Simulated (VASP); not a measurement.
Input of a VASP 6.6.1 run:

Contents of INCAR:

```
SYSTEM = MgSe
ALGO     = Normal         ! electronic algorithm
EDIFF    = 1E-6           ! SCF threshold, eV
ENCUT    = 600            ! plane-wave cutoff, eV
GGA      = PS             ! functional
GGA_COMPAT= .FALSE.      
ISIF     = 2              ! what is computed and relaxed
ISMEAR   = 0              ! smearing method
LASPH    = .TRUE.         ! aspherical terms in the spheres
LCHARG   = .FALSE.        ! write CHGCAR
LREAL    = .FALSE.        ! projectors in reciprocal space
LWAVE    = .FALSE.        ! write WAVECAR
NBANDS   = 11             ! bands
NELM     = 120            ! most SCF steps
PREC     = Accurate       ! precision mode
SIGMA    = 0.02           ! smearing width, eV
```

Contents of KPOINTS:

```
k-points
0
G
  6 6 6
  0 0 0
```

POSCAR

```
MgSe
1.0
    0.0000000000      2.9388459905      3.0100674505
    2.9388459905      0.0000000000      3.0100674505
    2.9388459905      2.9388459905      0.0000000000
Mg Se
1 1
Direct
    0.0000000000      0.0000000000      0.0000000000
    0.2500000000      0.2500000000      0.2500000000
```

Potentials or basis: VASP PAW PBE potentials, release 64 (Mg, Se).

The run is started by

```sh
$ cat potpaw_PBE.64/Mg/POTCAR potpaw_PBE.64/Se/POTCAR > POTCAR
$ mpirun -np 1 vasp_std > vasp.out
```

Task: Estimate the pressure.

Result: 0.3 GPa.

Task: Estimate the band gap on the k mesh.

Result: 2.52 eV.

Stress tensor (GPa, compression positive):
```
0.43 0.00 0.00
0.00 0.43 0.00
0.00 0.00 0.01
```

Caveat: the cell differs from its parent crystal (strained cell); the PAW data sets were made with another functional, which shifts forces and pressure a little.

Time and hardware: the PBEsol single point behind this (2 atoms in its input) took 26 s of wall time on one MPI rank of Intel Xeon 8259CL. The host was shared, so the time is rough.
